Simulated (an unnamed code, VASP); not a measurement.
# BN: VASP beside the unnamed code

POSCAR

```
BN
1.0
    2.5005825875      0.0000000000      0.0000000000
   -1.2502912938      2.1655680450      0.0000000000
    0.0000000000      0.0000000000      6.5236359444
B N
2 2
Direct
    0.3333333333      0.6666666667      0.2500000000
    0.6666666667      0.3333333333      0.7500000000
    0.3333333333      0.6666666667      0.7500000000
    0.6666666667      0.3333333333      0.2500000000
```

File INCAR.step1:

```
ALGO     = Normal         # electronic algorithm
EDIFF    = 1E-5           # SCF threshold, eV
ENCUT    = 520            # plane-wave cutoff, eV
GGA      = PE             # functional
ISIF     = 2              # what is computed and relaxed
ISMEAR   = 0              # smearing method
KPAR     = 2            
LASPH    = T              # aspherical terms in the spheres
LREAL    = F              # projectors in reciprocal space
LWAVE    = T              # write WAVECAR
NBANDS   = 16             # bands
NELM     = 100            # most SCF steps
PREC     = Accurate       # precision mode
SIGMA    = 0.01           # smearing width, eV
```

File INCAR.step2:

```
AEXX     = 0.25           # exact-exchange fraction
ALGO     = Normal         # electronic algorithm
EDIFF    = 1E-6           # SCF threshold, eV
ENCUT    = 520            # plane-wave cutoff, eV
GGA      = PE             # functional
ISIF     = 2              # what is computed and relaxed
ISMEAR   = 0              # smearing method
ISTART   = 1            
KPAR     = 2            
LASPH    = T              # aspherical terms in the spheres
LCHARG   = T              # write CHGCAR
LHFCALC  = T              # exact exchange
LREAL    = F              # projectors in reciprocal space
LVHAR    = T            
LWAVE    = F              # write WAVECAR
NBANDS   = 16             # bands
NELM     = 100            # most SCF steps
PREC     = Accurate       # precision mode
PRECFOCK = Normal       
SIGMA    = 0.01           # smearing width, eV
```

File KPOINTS:

```
k-points
0
Gamma
  9 9 4
```

Input for the unnamed code:

```yaml
crystal:
  lattice:
    - [2.5005825875, 0.0, 0.0]
    - [-1.2502912938, 2.165568045, 0.0]
    - [0.0, 0.0, 6.5236359444]
  atoms:
    - { symbol: B, position: [0.3333333333, 0.6666666667, 0.25] }
    - { symbol: B, position: [0.6666666667, 0.3333333333, 0.75] }
    - { symbol: "N", position: [0.3333333333, 0.6666666667, 0.75] }
    - { symbol: "N", position: [0.6666666667, 0.3333333333, 0.25] }
kpoints:
  mp_grid: { grid: [9, 9, 4] }
  band_path:
    path:
      - [0.0, 0.0, 0.0]
      - [0.5, 0.0, 0.0]
      - [0.3333333333, 0.3333333333, 0.0]
      - [0.0, 0.0, 0.5]
      - [0.5, 0.0, 0.5]
      - [0.3333333333, 0.3333333333, 0.5]
      - [0.302083, 0.302083, 0.0]
      - [0.0, 0.5, 0.0]
    npoints: 1
hamiltonian:
  xc: pbe0
scf:
  occupations: { method: fixed }
  n_extra_bands: 5
output:
  forces: true
  stress: true
  eigenvalues: true
```

Alike in both runs: task single point; functional PBE0; k mesh 9 × 9 × 4; no spin polarisation.

|  | VASP | unnamed code |
| --- | --- | --- |
| version | VASP 6.6.1 | unnamed code |
| potentials or method | VASP PAW PBE potentials, release 64 (B, N) | plane waves, PAW |
| plane-wave cutoff (eV) | 520 | 420 |
| occupations | gaussian, width 0.01 eV | fixed |
| valence electrons in the cell | 16 | 16 |

|  | VASP | unnamed code | unnamed code less VASP |
| --- | --- | --- | --- |
| gap on the k mesh at the Fermi level (eV) | 6.47 | 6.47 | +0.001 |
| pressure (GPa) | -0.3 | -0.5 | -0.21 |
| traceless stress, the component that is largest in VASP (GPa) | 2.96 | 3.37 | +0.414 |

The unnamed code's warnings: stress exchange threshold loose, stress scf threshold loose.

Run times:

|  | VASP | unnamed code |
| --- | --- | --- |
| wall time | not given | 42 s |
| run on | 2 cores (one MPI rank each) | 2 threads |
| processor | Intel Xeon 6975P-C (Granite Rapids) | not recorded |
| launch command | `mpirun -np 2 vasp_std > vasp.out` | `dft run input.yaml --threads 2 --pin off --max-ram 2211MiB --backend cpu --events-out ev --progress --plain --runs-dir out` |

Each run was timed once on a shared host, so it is rough. A run may also have computed things that aren't shown. The unnamed code was a development build. These times show the scale of the cost.
